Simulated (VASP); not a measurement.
# HfN in VASP: single point with PBEsol

Aim: the single point of HfN with PBEsol.

Program: VASP 6.6.1. These are calculated values, not measurements. Logs are shortened: lines on timing, memory, paths and dates and some standing lists are left out, and cuts for length are marked.

**1. The cell of the first run**

The cell holds a slab with vacuum, 8 atoms: a = 3.183 Å, b = 3.183 Å, c = 24.096 Å, α = 90.00°, β = 90.00°, γ = 120.00°.

**2. Single point, PBEsol**

INCAR

```
PREC     = Accurate       # precision mode
ENCUT    = 640            # plane-wave cutoff, eV
EDIFF    = 1E-6           # SCF threshold, eV
ISMEAR   = 0              # smearing method
SIGMA    = 0.1            # smearing width, eV
LREAL    = False          # projectors in reciprocal space
LASPH    = True           # aspherical terms in the spheres
NELM     = 300            # most SCF steps
ALGO     = Normal         # electronic algorithm
ISIF     = 2              # what is computed and relaxed
LWAVE    = False          # write WAVECAR
LCHARG   = True           # write CHGCAR
LDIPOL   = True         
IDIPOL   = 3            
DIPOL    = 0.5 0.5 0.500
GGA      = PS             # functional
LVHAR    = True         
LVACPOTAV= True         
NBANDS   = 40             # bands
GGA_COMPAT= False        
NELMDL   = -8           
AMIX     = 0.1          
BMIX     = 1E-4         
AMIX_MAG = 0.4          
BMIX_MAG = 1E-4         
KPAR     = 4
```

KPOINTS

```
regular mesh
0
Gamma
  12 12 1
```

POSCAR

```
HfN
1.0
    3.1830776061      0.0000000000      0.0000000000
   -1.5915388030      2.7566260691      0.0000000000
    0.0000000000      0.0000000000     24.0964019376
Hf N
4 4
Direct
    0.3333333333      0.6666666667      0.3131334156
    0.0000000000      0.0000000000      0.4179694069
    0.6666666667      0.3333333333      0.5281280505
    0.3333333333      0.6666666667      0.6453713392
    0.6666666667      0.3333333333      0.3658142508
    0.3333333333      0.6666666667      0.4739234407
    0.0000000000      0.0000000000      0.5775490237
    0.6666666667      0.3333333333      0.6781110727
```

Potentials or basis: VASP PAW PBE potentials, release 64 (Hf_pv, N).

Started as:

```sh
$ cat potpaw_PBE.64/Hf_pv/POTCAR potpaw_PBE.64/N/POTCAR > POTCAR
$ mpirun -np 4 vasp_std > vasp.out
```

OUTCAR:

```text
PREC = Accurate
   ENCUT = 640
   EDIFF = 1E-6
   ISMEAR = 0
   LREAL = False
   LASPH = True
   NELM = 300
   ISIF = 2
   GGA = PS
   NELMDL = -8
   AMIX = 0.1
   AMIX_MAG = 0.4

 ion  position               nearest neighbor table
   1  0.333  0.667  0.313-   5 2.23   5 2.23   5 2.23   2 3.12   2 3.12   2 3.12
   2  0.000  0.000  0.418-   5 2.23   5 2.23   5 2.23   6 2.28   6 2.28   6 2.28   1 3.12   1 3.12
                             1 3.12   3 3.23   3 3.23   3 3.23
   3  0.667  0.333  0.528-   7 2.19   7 2.19   7 2.19   6 2.25   6 2.25   6 2.25   2 3.23   2 3.23
                             2 3.23   4 3.37   4 3.37   4 3.37
   4  0.333  0.667  0.645-   8 2.00   8 2.00   8 2.00   7 2.46   7 2.46   7 2.46   3 3.37   3 3.37
                             3 3.37
   5  0.667  0.333  0.366-   2 2.23   2 2.23   2 2.23   1 2.23   1 2.23   1 2.23
   6  0.333  0.667  0.474-   3 2.25   3 2.25   3 2.25   2 2.28   2 2.28   2 2.28
   7  0.000  0.000  0.578-   3 2.19   3 2.19   3 2.19   4 2.46   4 2.46   4 2.46
   8  0.667  0.333  0.678-   4 2.00   4 2.00   4 2.00

  LATTYP: Found a hexagonal cell.
 ALAT       =     3.1830776061
 C/A-ratio  =     7.5701584817

  Lattice vectors:

 A1 = (   3.1830776061,   0.0000000000,   0.0000000000)
 A2 = (  -1.5915388030,   2.7566260691,   0.0000000000)
 A3 = (   0.0000000000,   0.0000000000,  24.0964019376)

Analysis of symmetry for initial positions (statically):
=====================================================================
 Subroutine PRICEL returns:
 Original cell was already a primitive cell.

 Routine SETGRP: Setting up the symmetry group for a
 hexagonal supercell.

 Subroutine GETGRP returns: Found  6 space group operations
 (whereof  6 operations were pure point group operations)
 out of a pool of 24 trial point group operations.

The static configuration has the point symmetry C_3v.

Analysis of symmetry for dynamics (positions and initial velocities):
=====================================================================
 Subroutine PRICEL returns:
 Original cell was already a primitive cell.

 Routine SETGRP: Setting up the symmetry group for a
 hexagonal supercell.

 Subroutine GETGRP returns: Found  6 space group operations
 (whereof  6 operations were pure point group operations)
 out of a pool of 24 trial point group operations.

The dynamic configuration has the point symmetry C_3v.

 Subroutine INISYM returns: Found  6 space group operations
 (whereof  6 operations are pure point group operations),
 and found     1 'primitive' translations

----------------------------------------------------------------------------------------

                                     Primitive cell

  volume of cell :     211.4352

  direct lattice vectors                    reciprocal lattice vectors
     3.183077606  0.000000000  0.000000000     0.314161363  0.181381148  0.000000000
    -1.591538803  2.756626069  0.000000000     0.000000000  0.362762295  0.000000000
     0.000000000  0.000000000 24.096401938     0.000000000  0.000000000  0.041499972

  length of vectors
     3.183077606  3.183077606 24.096401938     0.362762295  0.362762295  0.041499972

  position of ions in fractional coordinates (direct lattice)
     0.333333333  0.666666667  0.313133416
     0.000000000  0.000000000  0.417969407
     0.666666667  0.333333333  0.528128051
     0.333333333  0.666666667  0.645371339
     0.666666667  0.333333333  0.365814251
     0.333333333  0.666666667  0.473923441
     0.000000000  0.000000000  0.577549024
     0.666666667  0.333333333  0.678111073

  ion indices of the primitive-cell ions
   primitive index   ion index
                 1           1
                 2           2
                 3           3
                 4           4
                 5           5
                 6           6
                 7           7
                 8           8

----------------------------------------------------------------------------------------

 KPOINTS: regular mesh

Automatic generation of k-mesh.
 Grid dimensions read from file:
 generate k-points for:   12   12    1

 Generating k-lattice:

  Cartesian coordinates                     Fractional coordinates (reciprocal lattice)
     0.026180114  0.015115096  0.000000000     0.083333333  0.000000000  0.000000000
     0.000000000  0.030230191  0.000000000     0.000000000  0.083333333  0.000000000
     0.000000000  0.000000000  0.041499972     0.000000000  0.000000000  1.000000000

  Length of vectors
     0.030230191  0.030230191  0.041499972

  Shift w.r.t. Gamma in fractional coordinates (k-lattice)
     0.000000000  0.000000000  0.000000000

 Subroutine IBZKPT returns following result:
 ===========================================

 Found     19 irreducible k-points:

 Following reciprocal coordinates:
            Coordinates               Weight
  0.000000  0.000000  0.000000      1.000000
  0.083333  0.000000  0.000000      6.000000
  0.166667  0.000000  0.000000      6.000000
  0.250000  0.000000  0.000000      6.000000
  0.333333  0.000000  0.000000      6.000000
  0.416667  0.000000  0.000000      6.000000
[... 11 lines left out ...]
  0.333333  0.250000  0.000000     12.000000
  0.333333  0.333333  0.000000      2.000000
   k-points           NKPTS =     19   k-points in BZ     NKDIM =     19   number of bands    NBANDS=     40
   number of dos      NEDOS =    301   number of ions     NIONS =      8
   total plane-waves  NPLWV = 156800
   dimension x,y,z NGX =    28 NGY =   28 NGZ =  200
   dimension x,y,z NGXF=    56 NGYF=   56 NGZF=  400
   ions per type =               4   4
   NGX,Y,Z   is equivalent  to a cutoff of  14.62, 14.62, 13.80 a.u.
   NGXF,Y,Z  is equivalent  to a cutoff of  29.25, 29.25, 27.60 a.u.
 SYSTEM =  unknown system
   PREC   = accura    normal or accurate (medium, high low for compatibility)
   ISTART =      0    job   : 0-new  1-cont  2-samecut
   ICHARG =      2    charge: 1-file 2-atom 10-const
   ISPIN  =      1    spin polarized calculation?
   LNONCOLLINEAR =      F non collinear calculations
   LSORBIT =      F    spin-orbit coupling
   LASPH  =      T    aspherical Exc in radial PAW
   ENCUT  =  640.0 eV  47.04 Ry    6.86 a.u.   6.57  6.57 49.70*2*pi/ulx,y,z
   NELM   =    300;   NELMIN=  2; NELMDL= -8     # of ELM steps
   EDIFF  = 0.1E-05   stopping-criterion for ELM
   LREAL  =      F    real-space projection
   EDIFFG = 0.1E-04   stopping-criterion for IOM
   NSW    =      0    number of steps for IOM
   IBRION =     -1    ionic relax: 0-MD 1-quasi-New 2-CG
   NFREE  =      0    steps in history (QN), initial steepest desc. (CG)
   ISIF   =      2    stress and relaxation
   ISYM   =      2    0-nonsym 1-usesym 2-fastsym
   POTIM  = 0.5000    time-step for ionic-motion
   TEBEG  =    0.0;   TEEND  =   0.0 temperature during run
   PSTRESS=    0.0 pullay stress
   NELECT =      60.0000    total number of electrons
   NUPDOWN=      -1.0000    fix difference up-down
   EMIN   =  10.00;   EMAX   =-10.00  energy-range for DOS
   EFERMI =   0.00;   METHOD = LEGACY
   ISMEAR =     0;   SIGMA  =   0.10  broadening in eV -4-tet -1-fermi 0-gaus
   EFERMI_NEDOS =   21; number of points for ismear=-14 and -15
   IALGO  =     38    algorithm
   IMIX   =      4    mixing-type and parameters
     AMIX     =   0.10;   BMIX     =  0.00
     AMIX_MAG =   0.40;   BMIX_MAG =  0.00
  volume/ion in A,a.u.               =      26.43       178.35
  Fermi-wavevector in a.u.,A,eV,Ry     =   1.075803  2.032973 15.746736  1.157352
  Thomas-Fermi vector in A             =   2.211670
   LORBIT       =      0    0 simple, 1 ext, 2 COOP (PROOUT), +10 PAW based schemes
   GGA     = PS    functional components
   LHFCALC =     F    Hartree Fock is set to
   AEXX    =    0.0000 exact exchange contribution
   IVDW    =     0    specifies the selected vdW correction
   LEPSILON=     F    determine dielectric tensor
   LRPA    =     F    only Hartree local field effects (RPA)
 non-spin polarized calculation
 Gauss-broadening in eV      SIGMA  =   0.10
  energy-cutoff  :      640.00
  volume of cell :      211.44
 maximum number of plane-waves:      7875
 NGX is ok and might be reduce to    28
   NGX = 13   NGY = 13   NGZ = 99

 dipolmoment           0.000000      0.000000     -0.003683 electrons x Angstroem

 number of electron      60.0000001 magnetization

 dipolmoment           0.000000      0.000000      0.084292 electrons x Angstroem

 Free energy of the ion-electron system (eV)
  ---------------------------------------------------
  ext. energy  EPLUGINS =         0.00000000
  ---------------------------------------------------
  free energy    TOTEN  =       -88.55932976 eV

  energy without entropy =      -88.53748901  energy(sigma->0) =      -88.54840938

 E-fermi :   0.3665     XC(G=0):  -6.4201

 val. band max:        0.3642279997   @ k =   0.4167   0.0000   0.0000
 cond. band min:       0.3731501277   @ k =   0.3333   0.3333   0.0000
 fundamental gap:      0.0089221280
 Fermi energy:         0.3665108108

 k-point     1 :       0.0000    0.0000    0.0000
  band No.  band energies     occupation
      1     -31.5202      2.00000
      2     -31.1769      2.00000
      3     -30.8536      2.00000
      4     -30.8536      2.00000
      5     -30.7044      2.00000
      6     -30.6792      2.00000
[... 32 lines left out ...]
     39       3.2088      0.00000
     40       3.5158      0.00000

 k-point     2 :       0.0833    0.0000    0.0000
  band No.  band energies     occupation
      1     -31.5010      2.00000
      2     -31.1745      2.00000
      3     -30.9086      2.00000
      4     -30.8656      2.00000
      5     -30.7463      2.00000
      6     -30.6904      2.00000
[... 32 lines left out ...]
     39       3.3148      0.00000
     40       3.8263      0.00000

 k-point     3 :       0.1667    0.0000    0.0000
  band No.  band energies     occupation
      1     -31.4482      2.00000
      2     -31.1829      2.00000
      3     -31.0475      2.00000
      4     -30.8984      2.00000
      5     -30.8617      2.00000
      6     -30.7207      2.00000
[... 32 lines left out ...]
     39       3.7137      0.00000
     40       3.9032      0.00000

 k-point     4 :       0.2500    0.0000    0.0000
  band No.  band energies     occupation
      1     -31.3849      2.00000
      2     -31.2775      2.00000
      3     -31.1835      2.00000
      4     -30.9692      2.00000
      5     -30.9427      2.00000
      6     -30.7618      2.00000
[... 32 lines left out ...]
     39       3.9680      0.00000
     40       4.3720      0.00000
[... 557 lines left out ...]
     39       4.9352      0.00000
     40       5.1741      0.00000

 k-point    18 :       0.3333    0.2500    0.0000
  band No.  band energies     occupation
      1     -31.5061      2.00000
      2     -31.3777      2.00000
      3     -31.2696      2.00000
      4     -31.1448      2.00000
      5     -31.0761      2.00000
      6     -30.9906      2.00000
[... 32 lines left out ...]
     39       4.6791      0.00000
     40       5.0471      0.00000

 k-point    19 :       0.3333    0.3333    0.0000
  band No.  band energies     occupation
      1     -31.4169      2.00000
      2     -31.4103      2.00000
      3     -31.3058      2.00000
      4     -31.2107      2.00000
      5     -31.0474      2.00000
      6     -31.0093      2.00000
[... 32 lines left out ...]
     39       4.3979      0.00000
     40       5.0134      0.00000

------------------------ aborting loop because EDIFF is reached ----------------------------------------

  FORCE on cell =-STRESS in cart. coord.  units (eV):
  Direction    XX          YY          ZZ          XY          YZ          ZX
  --------------------------------------------------------------------------------------
  -------------------------------------------------------------------------------------
  Total        1.1699209      1.1699209     -1.0343085      0.0000000      0.0000000      0.0000000
  in kB        8.8652256      8.8652256     -7.8376054      0.0000000      0.0000000      0.0000000
  external PRESSURE =       3.2976153 kB  Pullay stress =       0.0000000 kB

 VOLUME and BASIS-vectors are now :
 -----------------------------------------------------------------------------
  energy-cutoff  :      640.00
  volume of cell :      211.44
      direct lattice vectors                 reciprocal lattice vectors
     3.183077606  0.000000000  0.000000000     0.314161363  0.181381148  0.000000000
    -1.591538803  2.756626069  0.000000000     0.000000000  0.362762295  0.000000000
     0.000000000  0.000000000 24.096401938     0.000000000  0.000000000  0.041499972

 POSITION                                       TOTAL-FORCE (eV/Angst)
 -----------------------------------------------------------------------------------
     -0.00000      1.83775      7.54539         0.000000     -0.000000      0.100049
      0.00000      0.00000     10.07156         0.000000     -0.000000     -0.017984
      1.59154      0.91888     12.72599         0.000000     -0.000000      0.014324
     -0.00000      1.83775     15.55113        -0.000000     -0.000000      0.006220
      1.59154      0.91888      8.81481         0.000000     -0.000000      0.018657
     -0.00000      1.83775     11.41985        -0.000000      0.000000      0.004215
      0.00000      0.00000     13.91685         0.000000     -0.000000     -0.052517
      1.59154      0.91888     16.34004        -0.000000      0.000000     -0.072963
 -----------------------------------------------------------------------------------
    total drift:                               -0.000000      0.000000      0.003020

  FREE ENERGIE OF THE ION-ELECTRON SYSTEM (eV)
  ---------------------------------------------------
  free  energy   TOTEN  =       -88.5593297599 eV

  energy  without entropy=      -88.5374890081  energy(sigma->0) =      -88.54840938

 vacuum level on the upper side and lower side of the slab         6.624         4.885
```

Run time: 12 min. Hardware: 4 MPI ranks of Intel Xeon Platinum 8375C at 2.90GHz (Ice Lake), shared host; peak memory 0.51 GiB.

What came out:

```yaml
Free_energy: -88.5593 eV
Largest_force: 0.100 eV/Å
Band_gap_on_the_k_mesh: zero (bands 30 and 31 overlap by 0.20 eV)
```

Forces in eV/Å, atoms in the order of the input:
```
Hf   0.000  0.000  0.100
Hf   0.000  0.000 -0.018
Hf   0.000  0.000  0.014
Hf   0.000  0.000  0.006
N    0.000  0.000  0.019
N    0.000  0.000  0.004
N    0.000  0.000 -0.053
N    0.000  0.000 -0.073
```

Levels at points of the mesh, in eV from the Fermi level:
| k point | band 26 | band 27 | band 28 | band 29 | band 30 | band 31 | band 32 | band 33 | band 34 | band 35 |
| --- | --- | --- | --- | --- | --- | --- | --- | --- | --- | --- |
| (0.00, 0.00, 0.00) | -2.87 | -2.54 | -2.54 | -1.49 | -0.03 | 0.22 | 0.22 | 0.85 | 1.50 | 1.50 |
| (0.50, 0.00, 0.00) | -3.73 | -2.49 | -1.94 | -1.65 | -0.26 | 0.30 | 1.78 | 2.53 | 3.69 | 3.83 |

Caveat: the PAW data sets were made with another functional, which shifts forces and pressure a little; spin-orbit coupling is left out, which moves the levels of the heavy elements.
